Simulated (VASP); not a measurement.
Wanted: the native input for a VASP 6.6.1 run.

```yaml
Task: single point
Functional: r2SCAN
Potentials_or_basis: VASP PAW PBE potentials, release 64 (Pd, O, S)
Cutoff: 580 eV
k_mesh: 8 × 8 × 1
Occupations: gaussian, width 0.01 eV
Spin: no spin polarisation
Dipole_correction: yes
Further_INCAR_settings: ALGO = Normal; EDIFF = 1e-06; NBANDS = 18
```

The system is PdSO, a slab with vacuum.

```
Pd O S
1.0
     3.28952    0.00000    0.00000
    -1.64476    2.84881    0.00000
     0.00000    0.00000   29.16413
Pd O S
1 1 1
Cartesian
  0.0000 0.0000 9.1005
  0.0000 1.8992 10.0620
  1.6448 0.9496 7.8376
```

These files were run (other wordings do the same):

POSCAR

```
PdSO
1.0
    3.2895207330      0.0000000000      0.0000000000
   -1.6447603665      2.8488085211      0.0000000000
    0.0000000000      0.0000000000     29.1641312776
Pd O S
1 1 1
Direct
    0.0000000000      0.0000000000      0.3120426391
    0.3333333333      0.6666666667      0.3450121714
    0.6666666667      0.3333333333      0.2687399523
```

INCAR.step1

```
  ALGO = Normal
  DIPOL = 0.5 0.5 0.309
  EDIFF = 1E-5
  ENCUT = 580
  GGA = PE
  GGA_COMPAT = F
  IDIPOL = 3
  ISMEAR = 0
  LASPH = T
  LCHARG = F
  LDIPOL = T
  LREAL = F
  LWAVE = T
  NBANDS = 18
  NELM = 120
  NELMDL = -8
  PREC = Accurate
  SIGMA = 0.01
```

INCAR.step2

```
  ALGO = Normal
  DIPOL = 0.5 0.5 0.309
  EDIFF = 1E-6
  ENCUT = 580
  GGA_COMPAT = F
  IDIPOL = 3
  ISIF = 2
  ISMEAR = 0
  ISTART = 1
  LASPH = T
  LCHARG = F
  LDIPOL = T
  LMIXTAU = T
  LREAL = F
  LWAVE = F
  METAGGA = R2SCAN
  NBANDS = 18
  NELM = 120
  PREC = Accurate
  SIGMA = 0.01
```

KPOINTS

```
k-points
0
Gamma
  8 8 1
```

Potentials or basis: VASP PAW PBE potentials, release 64 (Pd, O, S).

The run is started by

```sh
$ cat potpaw_PBE.64/Pd/POTCAR potpaw_PBE.64/O/POTCAR potpaw_PBE.64/S/POTCAR > POTCAR
$ cp INCAR.step1 INCAR
$ mpirun -np 1 vasp_std > vasp.out
$ cp INCAR.step2 INCAR
$ mpirun -np 1 vasp_std > vasp.out
```

It gave:

- Largest force: 0.030 eV/Å
- Band gap on the k mesh: 1.12 eV (least direct gap 1.55 eV)

Caveat: the PAW data sets were made with another functional, which shifts forces and pressure a little.

Wall time 10 min on 1 thread of Intel(R) Xeon(R) Processor (Emerald Rapids) (shared host), peak memory 0.54 GiB.
